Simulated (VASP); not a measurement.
A run of VASP 6.6.1 is set up as follows.

Contents of INCAR:

```
PREC = Accurate ; ENCUT = 520
EDIFF = 1E-7 ; ISMEAR = 0
SIGMA = 0.2 ; LREAL = F
LASPH = T ; NELM = 100
ALGO = Fast ; ISIF = 2
LWAVE = F ; LCHARG = T
GGA = PE ; LELF = T
LVHAR = T ; NBANDS = 42
```

File KPOINTS:

```
Automatic mesh
0
Gamma
  6 6 2
```

The input POSCAR:

```
LaBe2
1.0
   -4.4341120090      0.0000000000      0.0000000000
    2.2170560045      3.6386542229     -3.2340168040
    0.0000000000     -7.2773084459     -6.4680336080
La Be
4 8
Direct
    0.0891179430      0.1782358860      0.8391179430
    0.5891179430      0.1782358860      0.3391179430
    0.4108820570      0.8217641140      0.6608820570
    0.9108820570      0.8217641140      0.1608820570
    0.7154518817      0.4309037634      0.6305967874
    0.2154518817      0.4309037634      0.1305967874
    0.7845481183      0.5690962366      0.8694032126
    0.2845481183      0.5690962366      0.3694032126
    0.3805967874      0.7611935748      0.9654518817
    0.8805967874      0.7611935748      0.4654518817
    0.1194032126      0.2388064252      0.5345481183
    0.6194032126      0.2388064252      0.0345481183
```

Potentials or basis: VASP PAW PBE potentials, release 64 (La, Be).

Command:

```bash
$ cat potpaw_PBE.64/La/POTCAR potpaw_PBE.64/Be/POTCAR > POTCAR
$ mpirun -np 1 vasp_std > vasp.out
```

(1) What does it give for the pressure?

(2) What does it give for the largest force?

## Answers

(1) 0.1 GPa.

(2) 0.028 eV/Å.

Timing: the PBE single point behind this (12 atoms in its input) took 21 min of wall time on one MPI rank of Intel Xeon 6975P-C (Granite Rapids). The host was shared with other jobs, which can slow a run.
